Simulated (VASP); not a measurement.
ZrTiN2:

```xyz
4
Lattice="3.1587 0.0000 0.0000 0.0000 3.1587 0.0000 0.0000 0.0000 4.4597" Properties=species:S:1:pos:R:3 pbc="T T T"
Zr    0.0000    0.0000    0.0000
Ti    1.5794    1.5794    2.2298
N     0.0000    0.0000    2.2298
N     1.5794    1.5794    0.0000
```

| Item | Value |
| --- | --- |
| Program | VASP 6.6.1 |
| Task | relaxation of cell and atoms |
| Functional | BLYP |
| Dispersion | D3(BJ) |
| Potentials or basis | VASP PAW PBE potentials, release 64 (Zr_sv, Ti_sv, N) |
| Cutoff | 600 eV |
| k mesh | 8 × 8 × 5 |
| Occupations | methfessel-paxton, width 0.1 eV |
| Spin | no spin polarisation |

At the start: pressure -8.7 GPa; volume 11.12 Å³/atom.

Task: How do energy, volume and symmetry change on relaxing?

Result: Over 9 steps the energy falls by 11.7 meV/atom and the volume is 10.74 Å³/atom (-3.4 %); space group P4/mmm (No. 123, to 0.1 Å) before and after.

The path:
```
step  energy change (eV)  largest force (eV/Å)  pressure (GPa)  volume (Å³)
   1              0.0000                0.0000           -8.70        44.50
   2              0.0635                0.0000           16.25        40.72
   3             -0.0459                0.0000            0.04        42.96
   4             -0.0459                0.0000            0.23        42.93
   5             -0.0465                0.0000            0.04        42.96
   6             -0.0467                0.0000            0.08        42.95
   7             -0.0467                0.0000            0.10        42.95
   8             -0.0467                0.0000           -0.11        42.99
   9             -0.0467                0.0000           -0.01        42.97
```

Final structure:
```xyz
4
Lattice="3.1321 0.0000 0.0000 0.0000 3.1321 0.0000 0.0000 0.0000 4.3802" Properties=species:S:1:pos:R:3 pbc="T T T"
Zr    0.0000    0.0000    0.0000
Ti    1.5660    1.5660    2.1901
N     0.0000    0.0000    2.1901
N     1.5660    1.5660    0.0000
```

Caveat: the dispersion term is far too large for a dense solid, which distorts pressure and volume; the PAW data sets were made with another functional, which shifts forces and pressure a little.

Time and hardware: the BLYP+D3(BJ) cell relaxation behind this (4 atoms in its input) took 7.6 min (wall time) on one MPI rank of Intel Xeon 8481C. Launch command: `mpirun -np 1 vasp_std > vasp.out`. The host was shared, so the time is rough.
